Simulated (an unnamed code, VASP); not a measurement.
# YGe6: VASP beside the unnamed code

```
Y Ge
1.0
     0.00000    4.21843    4.21843
     4.21843    0.00000    4.21843
     4.21843    4.21843    0.00000
Y Ge
1 6
Direct
  0.00000 0.00000 0.00000
  0.50000 0.50000 0.00000
  0.50000 0.00000 0.50000
  0.00000 0.00000 0.50000
  0.00000 0.50000 0.00000
  0.00000 0.50000 0.50000
  0.50000 0.00000 0.00000
```

Change from the starting cell: species swapped into the Zn6Mo type (Fm-3m, No. 225).

Alike in both runs: functional PBE; k mesh 8 × 8 × 8; occupations gaussian, width 0.1 eV; no spin polarisation.

The unnamed code relaxed the structure, and its values are those at the end. VASP's run is a single point on that final structure, the one shown.

|  | VASP | unnamed code |
| --- | --- | --- |
| version | VASP 6.6.1 | unnamed code |
| potentials or method | VASP PAW PBE potentials, release 64 (Y_sv, Ge_d) | scalar-relativistic, plane waves, PAW |
| plane-wave cutoff (eV) | 500 | 420 |
| valence electrons in the cell | 95 | 95 |

```csv
,VASP,unnamed code,unnamed code less VASP
gap on the k mesh at the Fermi level (eV),none,none,-
pressure (GPa),-0.1,0.0,+0.10
```

A gap of «none» marks a metal or a gap that the smearing closes.

Time and hardware:

- unnamed code: 80 s of wall time on 1 thread of an Arm Neoverse V1, started by `dft run input.yaml --threads 1 --pin off --max-ram 2048MiB --backend cpu --events-out ev --progress --plain --runs-dir out`.

Each time is that of a single run on a shared host, so it is rough. The unnamed code's time covers its whole relaxation, of 5 steps. The unnamed code was a development build. These times show the scale of the cost.
